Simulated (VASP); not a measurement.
# SiMo3 (Pmm2) in VASP: single point with PBEsol

Aim: the single point of SiMo3 with PBEsol.

Program: VASP 6.6.1. These are calculated values, not measurements. Logs are shortened: lines on timing, memory, paths and dates and some standing lists are left out, and cuts for length are marked.

### Step 1. The cell of the first run

Symmetry: Pmm2, No. 25, orthorhombic system. Conventional cell: a = 4.862 Å, b = 4.862 Å, c = 4.862 Å, α = 90.00°, β = 90.00°, γ = 90.00°. Si (site symmetry mm2) has 12 Mo at 2.48 to 2.96 Å within 3.3 Å. Si (site symmetry mm2) has 12 Mo at 2.72 Å within 3.6 Å. Mo (site symmetry m) has 10 Mo at 2.43 to 2.98 Å and 4 Si at 2.48 to 2.96 Å within 3.2 Å. Within 3.2 Å of Mo (site symmetry m) lie 10 Mo at 2.43 to 2.98 Å and 4 Si at 2.72 to 2.73 Å. Mo (site symmetry mm2) has 10 Mo at 2.43 to 2.98 Å and 4 Si at 2.72 to 2.85 Å within 3.2 Å. Mo (site symmetry mm2) has 10 Mo at 2.43 to 2.98 Å and 4 Si at 2.61 to 2.72 Å within 3.2 Å.

### Step 2. Single point, PBEsol (atom 1 (Si) moved +0.270 Å along Cartesian [0 0 1])

INCAR reads:

```
SYSTEM = SiMo3
PREC = Accurate
ENCUT = 520
EDIFF = 1E-7
ISMEAR = 0
SIGMA = 0.15
LREAL = .FALSE.
LASPH = .TRUE.
NELM = 60
ALGO = Fast
ISIF = 2
LWAVE = .FALSE.
LCHARG = .FALSE.
GGA = PS
NBANDS = 56
```

KPOINTS reads:

```
regular mesh
0
G
  8 8 8
  0 0 0
```

POSCAR reads:

```
SiMo3
1.0
    4.8615851671      0.0000000000      0.0000000000
    0.0000000000      4.8615851671      0.0000000000
    0.0000000000      0.0000000000      4.8615851671
Si Mo
2 6
Direct
    0.0000000000      0.0000000000      0.0555374411
    0.5000000000      0.5000000000      0.5000000000
    0.2500000000      0.0000000000      0.5000000000
    0.5000000000      0.7500000000      0.0000000000
    0.7500000000      0.0000000000      0.5000000000
    0.5000000000      0.2500000000      0.0000000000
    0.0000000000      0.5000000000      0.7500000000
    0.0000000000      0.5000000000      0.2500000000
```

Potentials or basis: VASP PAW PBE potentials, release 64 (Si, Mo_sv).

On the command line:

```
> cat potpaw_PBE.64/Si/POTCAR potpaw_PBE.64/Mo_sv/POTCAR > POTCAR
> mpirun -np 1 vasp_std > vasp.out
```

OUTCAR:

```text
SYSTEM = SiMo3
   PREC = Accurate
   ENCUT = 520
   EDIFF = 1E-7
   ISMEAR = 0
   LREAL = .FALSE.
   LASPH = .TRUE.
   NELM = 60
   ISIF = 2
   GGA = PS

 ion  position               nearest neighbor table
   1  0.000  0.000  0.056-   3 2.48   5 2.48   8 2.61   8 2.61   4 2.73   6 2.73   4 2.73   6 2.73
                             7 2.85   7 2.85   3 2.96   5 2.96
   2  0.500  0.500  0.500-   3 2.72   4 2.72   5 2.72   6 2.72   7 2.72   8 2.72   4 2.72   6 2.72
                             3 2.72   5 2.72   7 2.72   8 2.72
   3  0.250  0.000  0.500-   5 2.43   5 2.43   1 2.48   2 2.72   2 2.72   1 2.96   7 2.98   7 2.98
                             8 2.98   8 2.98   4 2.98   6 2.98   4 2.98   6 2.98
   4  0.500  0.750  0.000-   6 2.43   6 2.43   2 2.72   2 2.72   1 2.73   1 2.73   8 2.98   7 2.98
                             7 2.98   8 2.98   3 2.98   5 2.98   3 2.98   5 2.98
   5  0.750  0.000  0.500-   3 2.43   3 2.43   1 2.48   2 2.72   2 2.72   1 2.96   7 2.98   7 2.98
                             8 2.98   8 2.98   4 2.98   6 2.98   4 2.98   6 2.98
   6  0.500  0.250  0.000-   4 2.43   4 2.43   2 2.72   2 2.72   1 2.73   1 2.73   8 2.98   7 2.98
                             7 2.98   8 2.98   5 2.98   3 2.98   3 2.98   5 2.98
   7  0.000  0.500  0.750-   8 2.43   8 2.43   2 2.72   2 2.72   1 2.85   1 2.85   3 2.98   4 2.98
                             5 2.98   3 2.98   5 2.98   6 2.98   4 2.98   6 2.98
   8  0.000  0.500  0.250-   7 2.43   7 2.43   1 2.61   1 2.61   2 2.72   2 2.72   3 2.98   4 2.98
                             5 2.98   3 2.98   5 2.98   6 2.98   4 2.98   6 2.98

  LATTYP: Found a simple cubic cell.
 ALAT       =     4.8615851671

  Lattice vectors:

 A1 = (   4.8615851671,   0.0000000000,   0.0000000000)
 A2 = (   0.0000000000,   4.8615851671,   0.0000000000)
 A3 = (   0.0000000000,   0.0000000000,   4.8615851671)

Analysis of symmetry for initial positions (statically):
=====================================================================
 Subroutine PRICEL returns:
 Original cell was already a primitive cell.

 Routine SETGRP: Setting up the symmetry group for a
 simple cubic supercell.

 Subroutine GETGRP returns: Found  4 space group operations
 (whereof  4 operations were pure point group operations)
 out of a pool of 48 trial point group operations.

The static configuration has the point symmetry C_2v.

Analysis of symmetry for dynamics (positions and initial velocities):
=====================================================================
 Subroutine PRICEL returns:
 Original cell was already a primitive cell.

 Routine SETGRP: Setting up the symmetry group for a
 simple cubic supercell.

 Subroutine GETGRP returns: Found  4 space group operations
 (whereof  4 operations were pure point group operations)
 out of a pool of 48 trial point group operations.

[... 118 lines left out ...]
   ISIF   =      2    stress and relaxation
   ISYM   =      2    0-nonsym 1-usesym 2-fastsym
   POTIM  = 0.5000    time-step for ionic-motion
   TEBEG  =    0.0;   TEEND  =   0.0 temperature during run
   PSTRESS=    0.0 pullay stress
   NELECT =      92.0000    total number of electrons
   NUPDOWN=      -1.0000    fix difference up-down
   EMIN   =  10.00;   EMAX   =-10.00  energy-range for DOS
   EFERMI =   0.00;   METHOD = LEGACY
   ISMEAR =     0;   SIGMA  =   0.15  broadening in eV -4-tet -1-fermi 0-gaus
   EFERMI_NEDOS =   21; number of points for ismear=-14 and -15
   IALGO  =     68    algorithm
   IMIX   =      4    mixing-type and parameters
     AMIX     =   0.40;   BMIX     =  1.00
     AMIX_MAG =   1.60;   BMIX_MAG =  1.00
  volume/ion in A,a.u.               =      14.36        96.93
  Fermi-wavevector in a.u.,A,eV,Ry     =   1.520173  2.872710 31.442036  2.310924
  Thomas-Fermi vector in A             =   2.629059
   LORBIT       =      0    0 simple, 1 ext, 2 COOP (PROOUT), +10 PAW based schemes
   GGA     = PS    functional components
   LHFCALC =     F    Hartree Fock is set to
   AEXX    =    0.0000 exact exchange contribution
   IVDW    =     0    specifies the selected vdW correction
   LEPSILON=     F    determine dielectric tensor
   LRPA    =     F    only Hartree local field effects (RPA)
 non-spin polarized calculation
 RMM-DIIS sequential band-by-band and
 Gauss-broadening in eV      SIGMA  =   0.15
  energy-cutoff  :      520.00
  volume of cell :      114.90
 maximum number of plane-waves:      3136
   NGX = 19   NGY = 19   NGZ = 19

 number of electron      91.9999996 magnetization

 Free energy of the ion-electron system (eV)
  ---------------------------------------------------
  ext. energy  EPLUGINS =         0.00000000
  ---------------------------------------------------
  free energy    TOTEN  =       -84.73827929 eV

  energy without entropy =      -84.68940559  energy(sigma->0) =      -84.71384244

 E-fermi :  12.9083     XC(G=0): -13.3167

 val. band max:       12.9054643019   @ k =   0.3750   0.0000   0.3750
 cond. band min:      12.9083080020   @ k =   0.5000   0.0000   0.3750
 fundamental gap:      0.0028437000
 Fermi energy:        12.9082726291

 k-point     1 :       0.0000    0.0000    0.0000
  band No.  band energies     occupation
      1     -48.2774      2.00000
      2     -48.1568      2.00000
      3     -48.1448      2.00000
      4     -47.8110      2.00000
      5     -47.7959      2.00000
      6     -47.7891      2.00000
[... 1405 lines left out ...]
     55      15.5555      0.00000
     56      15.6155      0.00000

 [... further k-points ...]
[... 5 lines left out ...]
  --------------------------------------------------------------------------------------
  -------------------------------------------------------------------------------------
  Total        1.1364583      1.0056773      2.8743687      0.0000000      0.0000000      0.0000000
  in kB       15.8463924     14.0228258     40.0792291      0.0000000      0.0000000      0.0000000
  external PRESSURE =      23.3161491 kB  Pullay stress =       0.0000000 kB

 VOLUME and BASIS-vectors are now :
 -----------------------------------------------------------------------------
  energy-cutoff  :      520.00
  volume of cell :      114.90
      direct lattice vectors                 reciprocal lattice vectors
     4.861585167  0.000000000  0.000000000     0.205694226  0.000000000  0.000000000
     0.000000000  4.861585167  0.000000000     0.000000000  0.205694226  0.000000000
     0.000000000  0.000000000  4.861585167     0.000000000  0.000000000  0.205694226

 POSITION                                       TOTAL-FORCE (eV/Angst)
 -----------------------------------------------------------------------------------
      0.00000      0.00000      0.27000         0.000000     -0.000000     -2.997986
      2.43079      2.43079      2.43079         0.000000     -0.000000      0.167843
      1.21540      0.00000      2.43079         0.321968     -0.000000      1.214327
      2.43079      3.64619      0.00000         0.000000      0.002134      0.018642
      3.64619      0.00000      2.43079        -0.321968      0.000000      1.214327
      2.43079      1.21540      0.00000         0.000000     -0.002134      0.018642
      0.00000      2.43079      3.64619         0.000000     -0.000000      0.175854
      0.00000      2.43079      1.21540         0.000000     -0.000000      0.188352
 -----------------------------------------------------------------------------------
    total drift:                                0.000000      0.000000      0.000066

  FREE ENERGIE OF THE ION-ELECTRON SYSTEM (eV)
  ---------------------------------------------------
  free  energy   TOTEN  =       -84.7382792939 eV

  energy  without entropy=      -84.6894055864  energy(sigma->0) =      -84.71384244
```

stdout:

```text
POSCAR found type information on POSCAR SiMo
 POSCAR found :  2 types and       8 ions
 scaLAPACK will be used
 -----------------------------------------------------------------------------
|                                                                             |
|                                                                             |
|     You enforced a specific xc type in the INCAR file but a different       |
|     I HOPE YOU KNOW WHAT YOU ARE DOING!                                     |
|                                                                             |
 -----------------------------------------------------------------------------

 LDA part: xc-table for (Slater+PW92), standard interpolation
 POSCAR, INCAR and KPOINTS ok, starting setup
 FFT: planning ... GRIDC
 FFT: planning ... GRID_SOFT
 FFT: planning ... GRID
 WAVECAR not read
 entering main loop
```

Run time: 20 min. Hardware: 1 thread of Intel Xeon 8481C, shared host; peak memory 0.62 GiB.

What came out:

```yaml
Free_energy: -84.7383 eV
Pressure: 2.3 GPa
Largest_force: 2.998 eV/Å
Band_gap_on_the_k_mesh: zero (bands 46 and 47 overlap by 2.37 eV)
```

Forces in eV/Å, atoms in the order of the input:
```
Si   0.000  0.000 -2.998
Si   0.000  0.000  0.168
Mo   0.322  0.000  1.214
Mo   0.000  0.002  0.019
Mo  -0.322  0.000  1.214
Mo   0.000 -0.002  0.019
Mo   0.000  0.000  0.176
Mo   0.000  0.000  0.188
```

Caveat: the cell differs from its parent crystal (atom 1 (Si) moved +0.270 Å along Cartesian [0 0 1]); the PAW data sets were made with another functional, which shifts forces and pressure a little.
